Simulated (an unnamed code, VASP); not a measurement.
**Two plane-wave programs on Si**

```xyz
2
Lattice="0.0000 2.7017 2.7017 2.7017 0.0000 2.7017 2.7017 2.7017 0.0000" Properties=species:S:1:pos:R:3 pbc="T T T"
Si    2.7017    2.7017    2.7017
Si    4.0525    4.0525    4.0525
```

Alike in both runs: task single point; functional LDA; k mesh 10 × 10 × 10; occupations fermi-dirac, width 0.2 eV; no spin polarisation.

|  | VASP | unnamed code |
| --- | --- | --- |
| version | VASP 6.6.1 | unnamed code |
| potentials or method | VASP PAW LDA potentials, release 64 (Si), cutoff 500 eV | plane waves (420 eV) with PAW, scalar-relativistic |
| valence electrons in the cell | 8 | 8 |

|  | VASP | unnamed code | unnamed code less VASP |
| --- | --- | --- | --- |
| pressure (GPa) | -0.1 | -0.1 | -0.04 |

LDA's correlation is that of Perdew and Zunger in VASP and of Perdew and Wang (1992) in the unnamed code.

How long it took:

|  | VASP | unnamed code |
| --- | --- | --- |
| wall time | not given | 0.89 s |
| run on | 1 core | 2 threads |
| processor | Intel Xeon 6975P-C | Arm Neoverse V1 |
| launch command | `mpirun -np 1 vasp_std > vasp.out` | `dft run input.yaml --threads 2 --pin off --max-ram 5120MiB --backend cpu --events-out ev --progress --plain --runs-dir out` |

Each time is that of a single run on a host shared with other jobs, which can slow it. A run may also have computed things that aren't shown. The unnamed code was a development build.
